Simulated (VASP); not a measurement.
## BiO: single point with LDA

BiO:

```
CELL_PARAMETERS angstrom
1.95907 1.13107 3.05859
-1.95907 1.13107 3.05859
0.00000 -2.26214 3.05859
ATOMIC_POSITIONS crystal
Bi 0.00727 0.00727 0.00727
O 0.26773 0.26773 0.26773
```

This cell differs from its parent crystal: volume scaled by 0.94.

```
Program                : VASP 6.6.1
Task                   : single point
Functional             : LDA
Potentials or basis    : VASP PAW LDA potentials, release 64 (Bi_d, O)
Cutoff                 : 600 eV
k mesh                 : 8 × 8 × 8
Occupations            : fermi-dirac, width 0.05 eV
Spin                   : no spin polarisation
Dipole correction      : no
Further INCAR settings : ALGO = Normal; EDIFF = 1e-06; NBANDS = 18
```

```json
{
 "Pressure": "0.2 GPa",
 "Largest force": "0.014 eV/Å"
}
```

Forces on the atoms (eV/Å):
```
Bi   0.000  0.000  0.014
O    0.000  0.000 -0.014
```

Stress tensor (GPa, compression positive):
```
 0.31  0.00  0.00
 0.00  0.31  0.00
 0.00  0.00 -0.04
```

Levels at points of the mesh, in eV from the Fermi level:
```
           k point  band 6  band 7  band 8  band 9  band 10  band 11  band 12  band 13  band 14  band 15
(0.00, 0.00, 0.00)  -19.89  -10.22   -4.66   -4.66    -4.40     2.16     2.16     2.53     5.64    10.03
(0.50, 0.00, 0.00)  -19.01  -11.72   -5.24   -4.95    -4.80     0.19     2.61     2.94     6.71     9.17
(0.50, 0.50, 0.00)  -18.71  -11.77   -6.17   -5.87    -2.82    -2.09     3.35     3.36     4.44     8.87
(0.50, 0.50, 0.50)  -18.95  -11.28   -5.36   -5.24    -5.24     0.42     2.37     2.37     6.38     9.84
```

Wall time 85 s on 1 thread of Intel Xeon 8259CL, with other jobs on the host, peak memory 0.18 GiB.

Caveat: spin-orbit coupling is left out, which moves the levels of the heavy elements; an odd number of electrons without spin polarisation forces a metal; a magnetic or distorted state may lie lower.
